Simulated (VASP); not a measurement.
# Si5N (P4/mmm) in VASP: a series of runs, part 2 of 2

VASP 6.6.1. Earlier steps stand in the parts before.

## (3) Single point, PBE

This run uses another cell than the first one, of 12.77 Å³/atom.

The input, INCAR:

```
  PREC = Accurate
  ENCUT = 600
  EDIFF = 1E-6
  ISMEAR = 0
  SIGMA = 0.2
  LREAL = F
  LASPH = T
  NELM = 120
  ALGO = Normal
  ISIF = 2
  LWAVE = F
  LCHARG = F
  GGA = PE
  NBANDS = 22
  GGA_COMPAT = F
```

The input, KPOINTS:

```
Automatic mesh
0
Gamma
  6 6 2
```

The input, POSCAR:

```
Si5N
1.0
    2.7102986649      0.0000000000      0.0000000000
    0.0000000000      2.7102986649      0.0000000000
    0.0000000000      0.0000000000     10.4312548930
Si N
5 1
Direct
    0.5000000000      0.5000000000      0.3188064084
    0.5000000000      0.5000000000      0.6811935916
    0.0000000000      0.0000000000      0.1196246062
    0.0000000000      0.0000000000      0.8803753938
    0.0000000000      0.0000000000      0.5000000000
    0.5000000000      0.5000000000      0.0000000000
```

Potentials or basis: VASP PAW PBE potentials, release 64 (Si, N).

Launch:

```
$ cat potpaw_PBE.64/Si/POTCAR potpaw_PBE.64/N/POTCAR > POTCAR
$ mpirun -np 1 vasp_std > vasp.out
```

OUTCAR:

```text
PREC = Accurate
   ENCUT = 600
   EDIFF = 1E-6
   ISMEAR = 0
   LREAL = F
   LASPH = T
   NELM = 120
   ISIF = 2
   GGA = PE

 ion  position               nearest neighbor table
   1  0.500  0.500  0.319-   5 2.69   5 2.69   5 2.69   5 2.69   3 2.83   3 2.83   3 2.83   3 2.83

   2  0.500  0.500  0.681-   5 2.69   5 2.69   5 2.69   5 2.69   4 2.83   4 2.83   4 2.83   4 2.83

   3  0.000  0.000  0.120-   6 2.29   6 2.29   6 2.29   6 2.29   4 2.50   1 2.83   1 2.83   1 2.83
                             1 2.83
   4  0.000  0.000  0.880-   6 2.29   6 2.29   6 2.29   6 2.29   3 2.50   2 2.83   2 2.83   2 2.83
                             2 2.83
   5  0.000  0.000  0.500-   1 2.69   2 2.69   1 2.69   2 2.69   1 2.69   2 2.69   1 2.69   2 2.69
[... 704 lines left out ...]
  Total       -0.3451046     -0.3451046      0.0716060      0.0000000     -0.0000000      0.0000000
  in kB       -7.2158996     -7.2158996      1.4972311      0.0000000     -0.0000000      0.0000000
  external PRESSURE =      -4.3115227 kB  Pullay stress =       0.0000000 kB

 VOLUME and BASIS-vectors are now :
 -----------------------------------------------------------------------------
  energy-cutoff  :      600.00
  volume of cell :       76.63
      direct lattice vectors                 reciprocal lattice vectors
     2.710298665  0.000000000  0.000000000     0.368963027  0.000000000  0.000000000
     0.000000000  2.710298665  0.000000000     0.000000000  0.368963027  0.000000000
     0.000000000  0.000000000 10.431254893     0.000000000  0.000000000  0.095865743

 POSITION                                       TOTAL-FORCE (eV/Angst)
 -----------------------------------------------------------------------------------
      1.35515      1.35515      3.32555         0.000000     -0.000000     -0.061900
      1.35515      1.35515      7.10570        -0.000000     -0.000000      0.061900
      0.00000      0.00000      1.24783         0.000000      0.000000      0.005997
      0.00000      0.00000      9.18342         0.000000      0.000000     -0.005997
      0.00000      0.00000      5.21563         0.000000      0.000000      0.000000
      1.35515      1.35515      0.00000         0.000000      0.000000      0.000000
 -----------------------------------------------------------------------------------
    total drift:                                0.000000     -0.000000     -0.000000

  FREE ENERGIE OF THE ION-ELECTRON SYSTEM (eV)
  ---------------------------------------------------
  free  energy   TOTEN  =       -30.9332800702 eV

  energy  without entropy=      -30.8970179923  energy(sigma->0) =      -30.91514903
```

OSZICAR:

```text
N       E                     dE             d eps       ncg     rms          rms(c)
DAV:   1     0.578661921666E+02    0.57866E+02   -0.11412E+04   880   0.109E+03
DAV:   2    -0.264887369474E+02   -0.84355E+02   -0.79516E+02  1068   0.173E+02
DAV:   3    -0.318730346167E+02   -0.53843E+01   -0.52573E+01  1172   0.411E+01
DAV:   4    -0.319375409224E+02   -0.64506E-01   -0.64405E-01  1088   0.467E+00
DAV:   5    -0.319382289553E+02   -0.68803E-03   -0.68774E-03  1174   0.475E-01    0.825E+00
DAV:   6    -0.310924331431E+02    0.84580E+00   -0.53089E+00  1160   0.136E+01    0.484E+00
DAV:   7    -0.309548910995E+02    0.13754E+00   -0.10643E+00  1218   0.564E+00    0.256E+00
DAV:   8    -0.309409173773E+02    0.13974E-01   -0.22108E-01  1062   0.237E+00    0.926E-01
DAV:   9    -0.309332106746E+02    0.77067E-02   -0.25008E-02  1092   0.861E-01    0.191E-01
DAV:  10    -0.309332813997E+02   -0.70725E-04   -0.32994E-03  1112   0.286E-01    0.204E-01
DAV:  11    -0.309332987923E+02   -0.17393E-04   -0.12272E-04  1104   0.693E-02    0.118E-01
DAV:  12    -0.309332815913E+02    0.17201E-04   -0.83408E-05  1062   0.536E-02    0.780E-03
DAV:  13    -0.309332803408E+02    0.12505E-05   -0.27650E-06  1086   0.980E-03    0.444E-03
DAV:  14    -0.309332800702E+02    0.27054E-06   -0.34269E-07   674   0.303E-03
   1 F= -.30933280E+02 E0= -.30915149E+02  d E =-.362621E-01
```

Wall time 26 s (1 thread of Intel Xeon (Emerald Rapids), shared host); peak memory 0.21 GiB.

Results:

```
Free energy            : -30.9333 eV
Pressure               : -0.4 GPa
Largest force          : 0.062 eV/Å
Band gap on the k mesh : zero (an odd number of electrons rules out a gap without spin polarisation)
```

Forces on the atoms (eV/Å):
```
Si   0.000  0.000 -0.062
Si   0.000  0.000  0.062
Si   0.000  0.000  0.006
Si   0.000  0.000 -0.006
Si   0.000  0.000  0.000
N    0.000  0.000  0.000
```

Levels at points of the mesh, in eV from the Fermi level:
```tsv
k point	band 8	band 9	band 10	band 11	band 12	band 13	band 14	band 15	band 16	band 17
(0.00, 0.00, 0.00)	-2.69	-2.69	-0.45	1.92	3.60	3.60	4.46	4.66	4.66	5.44
(0.50, 0.00, 0.00)	-5.55	-5.21	-4.95	-1.43	-1.06	0.30	0.88	1.38	4.69	5.22
(0.50, 0.50, 0.00)	-4.22	-4.02	-4.02	-3.97	-2.89	-2.35	-1.05	-1.05	-0.88	-0.88
(0.00, 0.00, 0.50)	-2.69	-2.01	-1.03	1.52	3.53	3.53	4.65	4.71	4.97	5.01
(0.50, 0.00, 0.50)	-7.08	-3.64	-3.15	-2.88	-1.61	-1.43	2.60	2.93	3.90	5.23
(0.50, 0.50, 0.50)	-4.18	-3.60	-3.38	-3.38	-3.05	-2.62	-2.62	-2.01	-1.64	0.45
```

Caveat: the k points lie up to 0.39 Å⁻¹ apart, too coarse for converged energies and pressures of a metal; an odd number of electrons without spin polarisation forces a metal; a magnetic or distorted state may lie lower.

## (4) Single point, PBE

This run uses another cell than the first one, of 15.74 Å³/atom.

The input, INCAR:

```
SYSTEM = Si5N
ALGO = Normal ; EDIFF = 1E-6
ENCUT = 600 ; GGA = PE
GGA_COMPAT = .FALSE. ; ISIF = 2
ISMEAR = 0 ; LASPH = .TRUE.
LCHARG = .TRUE. ; LELF = .TRUE.
LREAL = .FALSE. ; LVHAR = .TRUE.
LWAVE = .FALSE. ; NBANDS = 22
NELM = 120 ; PREC = Accurate
SIGMA = 0.2
```

The input, KPOINTS:

```
k-points
0
G
  4 4 4
  0 0 0
```

The input, POSCAR:

```
Si5N
1.0
    6.0886710103      0.0000000000      0.0000000000
    0.0000000000      6.0886710103      0.0000000000
    0.0000000000      0.0000000000      2.5472182009
Si N
5 1
Direct
    0.7928462352      0.5000000000      0.5000000000
    0.2071537648      0.5000000000      0.5000000000
    0.5000000000      0.7928462352      0.5000000000
    0.5000000000      0.2071537648      0.5000000000
    0.0000000000      0.0000000000      0.5000000000
    0.5000000000      0.5000000000      0.0000000000
```

Launch:

```
$ cat potpaw_PBE.64/Si/POTCAR potpaw_PBE.64/N/POTCAR > POTCAR
$ mpirun -np 1 vasp_std > vasp.out
```

Wall time 30 s (1 thread of Intel Xeon 8481C, shared host); peak memory 0.22 GiB.

It converged, with:

```yaml
Free_energy: -30.2055 eV
Pressure: -0.3 GPa
Largest_force: 0.017 eV/Å
Band_gap_on_the_k_mesh: zero (an odd number of electrons rules out a gap without spin polarisation)
```

Forces on the atoms (eV/Å):
```
Si  -0.017  0.000  0.000
Si   0.017  0.000  0.000
Si   0.000 -0.017  0.000
Si   0.000  0.017  0.000
Si   0.000  0.000  0.000
N    0.000  0.000  0.000
```

Stress tensor (GPa, compression positive):
```
-0.10  0.00  0.00
 0.00 -0.10  0.00
 0.00  0.00 -0.56
```

Levels at points of the mesh, in eV from the Fermi level:
```tsv
k point	band 10	band 11	band 12	band 13	band 14	band 15
(0.00, 0.00, 0.00)	-2.05	-1.38	-1.38	-0.99	1.54	2.59
(0.50, 0.00, 0.00)	-1.83	-1.26	-1.01	-0.26	0.31	0.55
(0.50, 0.50, 0.00)	-2.04	-1.88	-1.88	-0.08	1.66	1.66
(0.00, 0.00, 0.50)	-3.54	-2.66	-2.58	-0.47	0.66	0.66
(0.50, 0.00, 0.50)	-3.55	-1.77	-1.36	-1.16	-1.10	-0.36
(0.50, 0.50, 0.50)	-1.47	-1.47	-1.20	-0.96	-0.95	-0.95
```

Caveat: the k points lie up to 0.62 Å⁻¹ apart, too coarse for converged energies and pressures of a metal; an odd number of electrons without spin polarisation forces a metal; a magnetic or distorted state may lie lower.

## (5) Overview

| cell | k mesh | gap on the mesh (eV) | pressure (GPa) | largest force (eV/Å) |
| --- | --- | --- | --- | --- |
| a = 5.118, b = 5.118, c = 3.324 Å, 6 atoms, atomic positions A | 4 × 4 × 3 | none | -0.2 | 0.07 |
| a = 2.710, b = 2.710, c = 10.431 Å, 6 atoms, atomic positions B | 6 × 6 × 2 | none | -0.4 | 0.06 |
| a = 6.089, b = 6.089, c = 2.547 Å, 6 atoms, atomic positions C | 4 × 4 × 4 | none | -0.3 | 0.02 |

Alike in all rows: task single point; level PBE; potentials or basis VASP PAW PBE potentials, release 64 (Si, N); no spin polarisation; cutoff (eV) 600; smearing gaussian 0.2 eV.

Caveats: all runs use coarse meshes; an odd number of electrons without spin polarisation forces a metal; a magnetic or distorted state may lie lower.

Total energies depend on the potentials used, so only differences within one code and one set of settings carry meaning.
